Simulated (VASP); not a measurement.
# TiTeW3 (Pm-3m) in VASP: notebook

Runs on TiTeW3. Level: PBE. Tasks: single point, relaxation of cell and atoms.

All numbers are computed with VASP 6.6.1; they aren't measurements. Logs are shortened: lines on timing, memory, paths and dates and some standing lists are left out, and cuts for length are marked.

## 1. The cell of the first run

Symmetry: Pm-3m, No. 221, cubic system. The conventional cell has a = 4.687 Å, b = 4.687 Å, c = 4.687 Å, α = 90.00°, β = 90.00°, γ = 90.00°. Within 4.4 Å of Ti (site symmetry m-3m) lie 12 W at 3.31 Å and 8 Te at 4.06 Å. Within 3.1 Å of Te (site symmetry m-3m) lie 6 W at 2.34 Å. Within 3.1 Å of W (site symmetry 4/mmm) lie 2 Te at 2.34 Å.

The cell was built from a structure type or drawn by symmetry, and may not be a known phase.

## 2. Single point, PBE

INCAR

```
PREC = Accurate ; ENCUT = 500
EDIFF = 1E-6 ; ISMEAR = 0
SIGMA = 0.1 ; LREAL = False
LASPH = True ; NELM = 120
ALGO = Normal ; ISIF = 2
LWAVE = False ; LCHARG = False
GGA = PE ; NBANDS = 38
GGA_COMPAT = False
```

KPOINTS

```
Automatic mesh
0
Gamma
  4 4 4
```

POSCAR

```
TiTeW3
1.0
    4.6872441800      0.0000000000      0.0000000000
    0.0000000000      4.6872441800      0.0000000000
    0.0000000000      0.0000000000      4.6872441800
Ti Te W
1 1 3
Direct
    0.0000000000      0.0000000000      0.0000000000
    0.5000000000      0.5000000000      0.5000000000
    0.0000000000      0.5000000000      0.5000000000
    0.5000000000      0.0000000000      0.5000000000
    0.5000000000      0.5000000000      0.0000000000
```

Potentials or basis: VASP PAW PBE potentials, release 64 (Ti_sv, Te, W_sv).

The run is started by

```console
cat potpaw_PBE.64/Ti_sv/POTCAR potpaw_PBE.64/Te/POTCAR potpaw_PBE.64/W_sv/POTCAR > POTCAR
mpirun -np 1 vasp_std > vasp.out
```

OUTCAR:

```text
PREC = Accurate
   ENCUT = 500
   EDIFF = 1E-6
   ISMEAR = 0
   LREAL = False
   LASPH = True
   NELM = 120
   ISIF = 2
   GGA = PE

 ion  position               nearest neighbor table
   1  0.000  0.000  0.000-
   2  0.500  0.500  0.500-   3 2.34   4 2.34   5 2.34   5 2.34   4 2.34   3 2.34
   3  0.000  0.500  0.500-   2 2.34   2 2.34   5 3.31   5 3.31   4 3.31   4 3.31   4 3.31   5 3.31
                             5 3.31   4 3.31
   4  0.500  0.000  0.500-   2 2.34   2 2.34   5 3.31   5 3.31   3 3.31   3 3.31   5 3.31   5 3.31
                             3 3.31   3 3.31
   5  0.500  0.500  0.000-   2 2.34   2 2.34   4 3.31   3 3.31   3 3.31   4 3.31   4 3.31   4 3.31
                             3 3.31   3 3.31

  LATTYP: Found a simple cubic cell.
 ALAT       =     4.6872441800

  Lattice vectors:

 A1 = (   4.6872441800,   0.0000000000,   0.0000000000)
 A2 = (   0.0000000000,   4.6872441800,   0.0000000000)
 A3 = (   0.0000000000,   0.0000000000,   4.6872441800)

Analysis of symmetry for initial positions (statically):
=====================================================================
 Subroutine PRICEL returns:
 Original cell was already a primitive cell.

 Routine SETGRP: Setting up the symmetry group for a
 simple cubic supercell.

 Subroutine GETGRP returns: Found 48 space group operations
 (whereof 48 operations were pure point group operations)
 out of a pool of 48 trial point group operations.

The static configuration has the point symmetry O_h .

Analysis of symmetry for dynamics (positions and initial velocities):
=====================================================================
 Subroutine PRICEL returns:
 Original cell was already a primitive cell.

 Routine SETGRP: Setting up the symmetry group for a
 simple cubic supercell.

 Subroutine GETGRP returns: Found 48 space group operations
 (whereof 48 operations were pure point group operations)
 out of a pool of 48 trial point group operations.

The dynamic configuration has the point symmetry O_h .

 Subroutine INISYM returns: Found 48 space group operations
 (whereof 48 operations are pure point group operations),
 and found     1 'primitive' translations

----------------------------------------------------------------------------------------

                                     Primitive cell

  volume of cell :     102.9800

  direct lattice vectors                    reciprocal lattice vectors
     4.687244180  0.000000000  0.000000000     0.213344977  0.000000000  0.000000000
     0.000000000  4.687244180  0.000000000     0.000000000  0.213344977  0.000000000
     0.000000000  0.000000000  4.687244180     0.000000000  0.000000000  0.213344977

  length of vectors
     4.687244180  4.687244180  4.687244180     0.213344977  0.213344977  0.213344977

  position of ions in fractional coordinates (direct lattice)
     0.000000000  0.000000000  0.000000000
     0.500000000  0.500000000  0.500000000
     0.000000000  0.500000000  0.500000000
     0.500000000  0.000000000  0.500000000
     0.500000000  0.500000000  0.000000000

  ion indices of the primitive-cell ions
   primitive index   ion index
                 1           1
                 2           2
                 3           3
                 4           4
                 5           5

----------------------------------------------------------------------------------------

 KPOINTS: Automatic mesh

Automatic generation of k-mesh.
 Grid dimensions read from file:
 generate k-points for:    4    4    4

 Generating k-lattice:

  Cartesian coordinates                     Fractional coordinates (reciprocal lattice)
     0.053336244  0.000000000  0.000000000     0.250000000  0.000000000  0.000000000
     0.000000000  0.053336244  0.000000000     0.000000000  0.250000000  0.000000000
     0.000000000  0.000000000  0.053336244     0.000000000  0.000000000  0.250000000

  Length of vectors
     0.053336244  0.053336244  0.053336244

  Shift w.r.t. Gamma in fractional coordinates (k-lattice)
     0.000000000  0.000000000  0.000000000

 Subroutine IBZKPT returns following result:
 ===========================================

 Found     10 irreducible k-points:

 Following reciprocal coordinates:
            Coordinates               Weight
  0.000000  0.000000  0.000000      1.000000
  0.250000  0.000000  0.000000      6.000000
  0.500000  0.000000  0.000000      3.000000
  0.250000  0.250000  0.000000     12.000000
  0.500000  0.250000  0.000000     12.000000
  0.500000  0.500000  0.000000      3.000000
  0.250000  0.250000  0.250000      8.000000
  0.500000  0.250000  0.250000     12.000000
  0.500000  0.500000  0.250000      6.000000
  0.500000  0.500000  0.500000      1.000000
   k-points           NKPTS =     10   k-points in BZ     NKDIM =     10   number of bands    NBANDS=     38
   number of dos      NEDOS =    301   number of ions     NIONS =      5
   total plane-waves  NPLWV =  46656
   dimension x,y,z NGX =    36 NGY =   36 NGZ =   36
   dimension x,y,z NGXF=    72 NGYF=   72 NGZF=   72
   ions per type =               1   1   3
   NGX,Y,Z   is equivalent  to a cutoff of  12.77, 12.77, 12.77 a.u.
   NGXF,Y,Z  is equivalent  to a cutoff of  25.54, 25.54, 25.54 a.u.
 SYSTEM =  unknown system
   PREC   = accura    normal or accurate (medium, high low for compatibility)
   ISTART =      0    job   : 0-new  1-cont  2-samecut
   ICHARG =      2    charge: 1-file 2-atom 10-const
   ISPIN  =      1    spin polarized calculation?
   LNONCOLLINEAR =      F non collinear calculations
   LSORBIT =      F    spin-orbit coupling
   LASPH  =      T    aspherical Exc in radial PAW
   ENCUT  =  500.0 eV  36.75 Ry    6.06 a.u.   8.55  8.55  8.55*2*pi/ulx,y,z
   NELM   =    120;   NELMIN=  2; NELMDL= -5     # of ELM steps
   EDIFF  = 0.1E-05   stopping-criterion for ELM
   LREAL  =      F    real-space projection
   EDIFFG = 0.1E-04   stopping-criterion for IOM
   NSW    =      0    number of steps for IOM
   IBRION =     -1    ionic relax: 0-MD 1-quasi-New 2-CG
   NFREE  =      0    steps in history (QN), initial steepest desc. (CG)
   ISIF   =      2    stress and relaxation
   ISYM   =      2    0-nonsym 1-usesym 2-fastsym
   POTIM  = 0.5000    time-step for ionic-motion
   TEBEG  =    0.0;   TEEND  =   0.0 temperature during run
   PSTRESS=    0.0 pullay stress
   NELECT =      60.0000    total number of electrons
   NUPDOWN=      -1.0000    fix difference up-down
   EMIN   =  10.00;   EMAX   =-10.00  energy-range for DOS
   EFERMI =   0.00;   METHOD = LEGACY
   ISMEAR =     0;   SIGMA  =   0.10  broadening in eV -4-tet -1-fermi 0-gaus
   EFERMI_NEDOS =   21; number of points for ismear=-14 and -15
   IALGO  =     38    algorithm
   IMIX   =      4    mixing-type and parameters
     AMIX     =   0.40;   BMIX     =  1.00
     AMIX_MAG =   1.60;   BMIX_MAG =  1.00
  volume/ion in A,a.u.               =      20.60       138.99
  Fermi-wavevector in a.u.,A,eV,Ry     =   1.367333  2.583885 25.437451  1.869600
  Thomas-Fermi vector in A             =   2.493395
   LORBIT       =      0    0 simple, 1 ext, 2 COOP (PROOUT), +10 PAW based schemes
   GGA     = PE    functional components
   LHFCALC =     F    Hartree Fock is set to
   AEXX    =    0.0000 exact exchange contribution
   IVDW    =     0    specifies the selected vdW correction
   LEPSILON=     F    determine dielectric tensor
   LRPA    =     F    only Hartree local field effects (RPA)
 non-spin polarized calculation
 Gauss-broadening in eV      SIGMA  =   0.10
  energy-cutoff  :      500.00
  volume of cell :      102.98
 maximum number of plane-waves:      2624
 NGX is ok and might be reduce to    36
   NGX = 17   NGY = 17   NGZ = 17

 number of electron      60.0000005 magnetization

 Free energy of the ion-electron system (eV)
  ---------------------------------------------------
  ext. energy  EPLUGINS =         0.00000000
  ---------------------------------------------------
  free energy    TOTEN  =       -37.60557350 eV

  energy without entropy =      -37.56334300  energy(sigma->0) =      -37.58445825

 E-fermi :   8.4587     XC(G=0): -11.5655

 val. band max:        8.4497842286   @ k =   0.5000   0.2500   0.0000
 cond. band min:       8.4670208338   @ k =   0.2500   0.0000   0.0000
 fundamental gap:      0.0172366052
 Fermi energy:         8.4587224713

 k-point     1 :       0.0000    0.0000    0.0000
  band No.  band energies     occupation
      1     -65.4944      2.00000
      2     -65.4752      2.00000
      3     -65.4752      2.00000
      4     -49.2415      2.00000
      5     -30.1296      2.00000
      6     -30.1296      2.00000
[... 30 lines left out ...]
     37      10.8027      0.00000
     38      10.8028      0.00000

 k-point     2 :       0.2500    0.0000    0.0000
  band No.  band energies     occupation
      1     -65.4922      2.00000
      2     -65.4784      2.00000
      3     -65.4752      2.00000
      4     -49.2415      2.00000
      5     -30.1246      2.00000
      6     -30.1246      2.00000
[... 30 lines left out ...]
     37      10.6011      0.00000
     38      10.6011      0.00000

 k-point     3 :       0.5000    0.0000    0.0000
  band No.  band energies     occupation
      1     -65.4880      2.00000
      2     -65.4838      2.00000
      3     -65.4752      2.00000
      4     -49.2415      2.00000
      5     -30.1195      2.00000
      6     -30.1195      2.00000
[... 30 lines left out ...]
     37      10.4641      0.00000
     38      10.4641      0.00000

 k-point     4 :       0.2500    0.2500    0.0000
  band No.  band energies     occupation
      1     -65.4905      2.00000
      2     -65.4795      2.00000
      3     -65.4770      2.00000
      4     -49.2415      2.00000
      5     -30.1749      2.00000
      6     -30.1196      2.00000
[... 30 lines left out ...]
     37      10.4625      0.00000
     38      10.4637      0.00000

 k-point     5 :       0.5000    0.2500    0.0000
  band No.  band energies     occupation
      1     -65.4867      2.00000
      2     -65.4838      2.00000
      3     -65.4776      2.00000
      4     -49.2415      2.00000
      5     -30.1932      2.00000
      6     -30.1146      2.00000
[... 30 lines left out ...]
     37      10.3335      0.00000
     38      10.4028      0.00000

 k-point     6 :       0.5000    0.5000    0.0000
  band No.  band energies     occupation
      1     -65.4838      2.00000
      2     -65.4838      2.00000
      3     -65.4816      2.00000
      4     -49.2415      2.00000
      5     -30.2256      2.00000
      6     -30.1096      2.00000
[... 30 lines left out ...]
     37      10.3993      0.00000
     38      10.9391      0.00000

 k-point     7 :       0.2500    0.2500    0.2500
  band No.  band energies     occupation
      1     -65.4890      2.00000
      2     -65.4795      2.00000
      3     -65.4795      2.00000
      4     -49.2415      2.00000
      5     -30.2444      2.00000
      6     -30.0264      2.00000
[... 30 lines left out ...]
     37      10.4507      0.00000
     38      10.7957      0.00000

 k-point     8 :       0.5000    0.2500    0.2500
  band No.  band energies     occupation
      1     -65.4859      2.00000
      2     -65.4837      2.00000
      3     -65.4795      2.00000
      4     -49.2414      2.00000
      5     -30.2764      2.00000
      6     -30.0231      2.00000
[... 30 lines left out ...]
     37      10.4106      0.00000
     38      10.4282      0.00000

 k-point     9 :       0.5000    0.5000    0.2500
  band No.  band energies     occupation
      1     -65.4837      2.00000
      2     -65.4837      2.00000
      3     -65.4826      2.00000
      4     -49.2414      2.00000
      5     -30.3180      2.00000
      6     -29.9981      2.00000
[... 30 lines left out ...]
     37      10.3772      0.00000
     38      10.9216      0.00000

 k-point    10 :       0.5000    0.5000    0.5000
  band No.  band energies     occupation
      1     -65.4837      2.00000
      2     -65.4837      2.00000
      3     -65.4837      2.00000
      4     -49.2414      2.00000
      5     -30.3677      2.00000
      6     -29.9294      2.00000
[... 30 lines left out ...]
     37      10.6486      0.00000
     38      10.6486      0.00000

------------------------ aborting loop because EDIFF is reached ----------------------------------------

  FORCE on cell =-STRESS in cart. coord.  units (eV):
  Direction    XX          YY          ZZ          XY          YZ          ZX
  --------------------------------------------------------------------------------------
  -------------------------------------------------------------------------------------
  Total       10.8882161     10.8882161     10.8882161     -0.0000000     -0.0000000      0.0000000
  in kB      169.4004579    169.4004579    169.4004579     -0.0000000     -0.0000000      0.0000000
  external PRESSURE =     169.4004579 kB  Pullay stress =       0.0000000 kB

 VOLUME and BASIS-vectors are now :
 -----------------------------------------------------------------------------
  energy-cutoff  :      500.00
  volume of cell :      102.98
      direct lattice vectors                 reciprocal lattice vectors
     4.687244180  0.000000000  0.000000000     0.213344977  0.000000000  0.000000000
     0.000000000  4.687244180  0.000000000     0.000000000  0.213344977  0.000000000
     0.000000000  0.000000000  4.687244180     0.000000000  0.000000000  0.213344977

 POSITION                                       TOTAL-FORCE (eV/Angst)
 -----------------------------------------------------------------------------------
      0.00000      0.00000      0.00000         0.000000      0.000000      0.000000
      2.34362      2.34362      2.34362         0.000000      0.000000      0.000000
      0.00000      2.34362      2.34362         0.000000      0.000000      0.000000
      2.34362      0.00000      2.34362         0.000000      0.000000      0.000000
      2.34362      2.34362      0.00000         0.000000      0.000000      0.000000
 -----------------------------------------------------------------------------------
    total drift:                                0.000000      0.000000      0.000000

  FREE ENERGIE OF THE ION-ELECTRON SYSTEM (eV)
  ---------------------------------------------------
  free  energy   TOTEN  =       -37.6055735018 eV

  energy  without entropy=      -37.5633429990  energy(sigma->0) =      -37.58445825
```

Run time: 27 s. Hardware: 1 thread of Intel Xeon Platinum 8488C (Sapphire Rapids), shared host; peak memory 0.22 GiB.

What came out:

* Free energy: -37.6056 eV
* Pressure: 16.9 GPa
* Band gap on the k mesh: zero (bands 30 and 31 overlap by 0.71 eV)

Caveat: the cell stands under pressure; spin-orbit coupling is left out, which moves the levels of the heavy elements.

## 3. Single point, PBE

This run uses another cell than the first one, of 22.72 Å³/atom.

INCAR

```
PREC     = Accurate       # precision mode
ENCUT    = 500            # plane-wave cutoff, eV
EDIFF    = 1E-6           # SCF threshold, eV
ISMEAR   = 0              # smearing method
SIGMA    = 0.1            # smearing width, eV
LREAL    = False          # projectors in reciprocal space
LASPH    = True           # aspherical terms in the spheres
NELM     = 120            # most SCF steps
ALGO     = Normal         # electronic algorithm
ISIF     = 2              # what is computed and relaxed
LWAVE    = False          # write WAVECAR
LCHARG   = True           # write CHGCAR
GGA      = PE             # functional
LELF     = True           # ELF
LVHAR    = True         
NBANDS   = 38             # bands
GGA_COMPAT= False
```

KPOINTS

```
regular mesh
0
Gamma
  4 4 4
```

Changes to POSCAR since step 2:

```diff
@@ -2,5 +2,5 @@
 1.0
-    4.6872441800      0.0000000000      0.0000000000
-    0.0000000000      4.6872441800      0.0000000000
-    0.0000000000      0.0000000000      4.6872441800
+    4.8432959626      0.0000000000      0.0000000000
+    0.0000000000      4.8432959626      0.0000000000
+    0.0000000000      0.0000000000      4.8432959626
 Ti Te W
```

Potentials or basis: VASP PAW PBE potentials, release 64 (Ti_sv, Te, W_sv).

The run is started by

```console
cat potpaw_PBE.64/Ti_sv/POTCAR potpaw_PBE.64/Te/POTCAR potpaw_PBE.64/W_sv/POTCAR > POTCAR
mpirun -np 1 vasp_std > vasp.out
```

Run time: 31 s. Hardware: 1 thread of Intel Xeon Platinum 8488C (Sapphire Rapids), shared host; peak memory 0.22 GiB.

It converged, with:

| Item | Value |
| --- | --- |
| Free energy | -38.1276 eV |
| Pressure | 0.1 GPa |
| Band gap on the k mesh | zero (bands 30 and 31 overlap by 0.76 eV) |

Levels at points of the mesh, in eV from the Fermi level:
| k point | band 28 | band 29 | band 30 | band 31 | band 32 | band 33 |
| --- | --- | --- | --- | --- | --- | --- |
| (0.00, 0.00, 0.00) | -0.38 | -0.36 | -0.36 | -0.36 | 1.45 | 1.45 |
| (0.50, 0.00, 0.00) | -0.33 | -0.30 | 0.40 | 0.40 | 0.45 | 0.45 |
| (0.50, 0.50, 0.00) | -0.83 | -0.83 | -0.28 | 0.08 | 0.39 | 0.74 |
| (0.50, 0.50, 0.50) | -0.45 | -0.45 | -0.45 | 0.08 | 0.08 | 1.15 |

Caveat: spin-orbit coupling is left out, which moves the levels of the heavy elements.

(Part 1 of 2 ends here.)
